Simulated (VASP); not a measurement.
Input of a VASP 6.6.1 run:

The input INCAR:

```
SYSTEM = BRu4
PREC = Accurate
ENCUT = 500
EDIFF = 1E-6
ISMEAR = 0
SIGMA = 0.2
LREAL = .False.
LASPH = .True.
NELM = 120
ALGO = Normal
ISIF = 2
LWAVE = .False.
LCHARG = .False.
GGA = PE
NBANDS = 38
GGA_COMPAT = .False.
```

File KPOINTS:

```
regular mesh
0
Gamma
  5 5 5
  0 0 0
```

The input POSCAR:

```
BRu4
1.0
   -2.0358675323      2.0358675323      3.8745633730
    2.0358675323     -2.0358675323      3.8745633730
    2.0358675323      2.0358675323     -3.8745633730
B Ru
1 4
Direct
    0.5000000000      0.5000000000      0.0000000000
    0.5000000000      0.0000000000      0.5000000000
    0.0000000000      0.5000000000      0.5000000000
    0.2398664033      0.2398664033      0.0000000000
    0.7601335967      0.7601335967      0.0000000000
```

Potentials or basis: VASP PAW PBE potentials, release 64 (B, Ru_pv).

Command:

```console
$ cat potpaw_PBE.64/B/POTCAR potpaw_PBE.64/Ru_pv/POTCAR > POTCAR
$ mpirun -np 1 vasp_std > vasp.out
```

**Question.** Predict the largest force.

**Answer.** 0.026 eV/Å.

**Question.** Predict the band gap on the k mesh.

**Answer.** Zero (an odd number of electrons rules out a gap without spin polarisation).

**Question.** Predict the pressure.

**Answer.** -0.4 GPa.

Forces in eV/Å, atoms in the order of the input:
```
B    0.000  0.000  0.000
Ru   0.000  0.000  0.000
Ru   0.000  0.000  0.000
Ru   0.000  0.000 -0.026
Ru   0.000  0.000  0.026
```

The PBE single point behind this (5 atoms in its input) took 80 s of wall time on one MPI rank of Intel Xeon 8481C. The host was shared with other jobs.
